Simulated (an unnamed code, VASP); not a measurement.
## One calculation of B2As3, two programs

```
B As
1.0
     3.31552    0.00000    0.00000
    -1.65776    2.87132    0.00000
     0.00000    0.00000    7.92526
B As
2 3
Direct
  0.33333 0.66667 0.20524
  0.66667 0.33333 0.79476
  0.00000 0.00000 0.00000
  0.33333 0.66667 0.68768
  0.66667 0.33333 0.31232
```

Alike in both runs: functional r2SCAN; k mesh 6 × 6 × 4; occupations gaussian, width 0.1 eV; no spin polarisation.

The unnamed code relaxed the structure, and its values are those at the end. VASP's run is a single point on that final structure, the one shown.

|  | VASP | unnamed code |
| --- | --- | --- |
| version | VASP 6.6.1 | unnamed code |
| potentials or method | VASP PAW PBE potentials, release 64 (B, As) | scalar-relativistic, plane waves, PAW |
| plane-wave cutoff (eV) | 520 | 500 |
| valence electrons in the cell | 21 | 51 |

|  | VASP | unnamed code | unnamed code less VASP |
| --- | --- | --- | --- |
| gap on the k mesh at the Fermi level (eV) | none | none | - |
| pressure (GPa) | 0.0 | -0.1 | -0.09 |
| rms of the force components (eV/Å) | 0.005 | 0.014 | +0.0086 |

VASP's potentials were made for PBE, not for r2SCAN. A gap of «none» marks a metal or a gap that the smearing closes. VASP's potentials hold 21 valence electrons a cell and the unnamed code's 51, so a difference there can come from the potentials and not from the codes.

The k mesh is coarse, so the values compare programs but aren't converged.

Cost of the runs:

- unnamed code: 120 s of wall time on 1 thread of an Arm Neoverse V2, started by `dft run input.yaml --threads 1 --pin off --max-ram 2560MiB --backend cpu --events-out ev --progress --plain --runs-dir out`.

Each run was timed once on a shared host, so it is rough. The unnamed code's time covers its whole relaxation, of 14 steps. The unnamed code was a development build. These times show the scale of the cost.
